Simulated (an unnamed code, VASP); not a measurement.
**One calculation of CsBr, two programs**

The input INCAR:

```
  PREC = Accurate
  ENCUT = 500
  EDIFF = 1E-6
  ISMEAR = 0
  SIGMA = 0.02
  LREAL = F
  LASPH = T
  NELM = 120
  ALGO = Normal
  ISIF = 2
  LWAVE = F
  LCHARG = T
  GGA = PE
  LELF = T
  LVHAR = T
  NBANDS = 15
  GGA_COMPAT = F
```

Contents of KPOINTS:

```
regular mesh
0
Gamma
  6 6 6
```

File POSCAR:

```
CsBr
1.0
    4.3893097700      0.0000000000      0.0000000000
    0.0000000000      4.3893097700      0.0000000000
    0.0000000000      0.0000000000      4.3893097700
Cs Br
1 1
Direct
    0.0000000000      0.0000000000      0.0000000000
    0.5000000000      0.5000000000      0.5000000000
```

Input for the unnamed code:

```yaml
crystal:
  lattice:
    - [4.3893102659, 0.0, 0.0]
    - [0.0, 4.3893102659, 0.0]
    - [0.0, 0.0, 4.3893102659]
  atoms:
    - { symbol: Cs, position: [0.0, 0.0, 0.0] }
    - { symbol: Br, position: [0.5, 0.5, 0.5] }
basis:
  ecutwfc: 420
kpoints:
  mp_grid: { grid: [6, 6, 6] }
  band_path: { path: [VBM, CBM], npoints: 2 }
hamiltonian:
  xc: pbe
scf:
  occupations: { method: gaussian, width: 0.02 }
output:
  forces: false
  stress: false
  eigenvalues: true
checkpoint:
  read: start.run
  write: ck
  compress: false
  write_wavefunctions: false
  write_every: 100000
```

Alike in both runs: task single point; functional PBE; k mesh 6 × 6 × 6; occupations gaussian, width 0.02 eV; no spin polarisation.

|  | VASP | unnamed code |
| --- | --- | --- |
| version | VASP 6.6.1 | unnamed code |
| potentials or method | VASP PAW PBE potentials, release 64 (Cs_sv, Br), cutoff 500 eV | scalar-relativistic, plane waves, PAW |
| valence electrons in the cell | 16 | 16 |

|  | VASP | unnamed code | unnamed code less VASP |
| --- | --- | --- | --- |
| gap on the k mesh at the Fermi level (eV) | 4.24 | 4.26 | +0.011 |
| least direct gap on the mesh (eV) | 4.27 | 4.28 | +0.008 |

Neither program's run includes spin-orbit coupling.

Time and hardware:

- unnamed code: 2.5 s of wall time on 1 thread of an AMD EPYC 7R43 (Zen 3), started by `dft run input.yaml --threads 1 --pin off --max-ram 2560MiB --backend cpu --events-out ev --progress --plain --runs-dir out`.

Each run was timed once on a host shared with other jobs, which can slow it. A run may also have computed things that aren't shown. The unnamed code was a development build. These times show the scale of the cost.
